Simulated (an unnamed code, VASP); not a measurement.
# C in VASP and in the unnamed code

INCAR

```
  PREC = Accurate
  ENCUT = 600
  EDIFF = 1E-7
  ISMEAR = 0
  SIGMA = 0.1
  LREAL = F
  LASPH = T
  NELM = 100
  ALGO = Normal
  ISIF = 3
  LWAVE = F
  LCHARG = F
  GGA = PE
  IBRION = 2
  NSW = 90
  EDIFFG = -0.04
```

KPOINTS

```
Automatic mesh
0
Gamma
  8 8 8
```

Contents of POSCAR:

```
C
1.0
    1.1835078700     -3.8797583900      0.0000000000
    1.1835078700      3.8797583900      0.0000000000
    0.0000000000      0.0000000000      2.4620297400
C
4
Direct
    0.0940261200      0.9059738800      0.5000000000
    0.9059738800      0.0940261200      0.5000000000
    0.1949989000      0.8050011000      0.0000000000
    0.8050011000      0.1949989000      0.0000000000
```

Input for the unnamed code:

```yaml
crystal:
  lattice:
    - [1.18350787, -3.87975839, 0.0]
    - [1.18350787, 3.87975839, 0.0]
    - [0.0, 0.0, 2.46202974]
  atoms:
    - { symbol: C, position: [0.09402612, 0.90597388, 0.5] }
    - { symbol: C, position: [0.90597388, 0.09402612, 0.5] }
    - { symbol: C, position: [0.1949989, 0.8050011, 0.0] }
    - { symbol: C, position: [0.8050011, 0.1949989, 0.0] }
basis:
  ecutwfc: 420
kpoints:
  mp_grid: { grid: [8, 8, 8] }
hamiltonian:
  xc: pbe
scf:
  occupations: { method: gaussian, width: 0.1 }
  lower_state_search: "off"
output:
  forces: true
  stress: true
  eigenvalues: true
relax:
  adjacent_minimum: "off"
  f_tol: 0.04
  max_steps: 70
  cell: { stress_tol: 0.4 }
```

Alike in both runs: task relaxation of cell and atoms; functional PBE; k mesh 8 × 8 × 8; occupations gaussian, width 0.1 eV; no spin polarisation.

```csv
,VASP,unnamed code
version,VASP 6.6.1,unnamed code
potentials or method,"VASP PAW PBE potentials, release 64 (C), cutoff 600 eV","scalar-relativistic, plane waves, PAW"
valence electrons in the cell,16,16
```

```tsv
	VASP	unnamed code	unnamed code less VASP
gap on the k mesh at the Fermi level, each at its own relaxed structure (eV)	none	none	-
relaxed volume (Å³/atom)	6.64	6.63	-0.008
relaxed cell length with the largest relative difference (Å)	2.511	2.509	-0.0013
```

A gap of «none» marks a metal or a gap that the smearing closes.

Noted on VASP's run: the volume moved by over 15 %.

Run times:

- unnamed code: 88 s of wall time on 1 thread of an Intel Xeon at 2.5 GHz (Skylake/Cascade Lake), started by `dft run input.yaml --threads 1 --pin off --max-ram 2560MiB --backend cpu --events-out ev --progress --plain --runs-dir out`.

Each run was timed once on a shared host, so it is rough. The unnamed code's time covers its whole relaxation, of 11 steps. The unnamed code was a development build. These times show the scale of the cost.
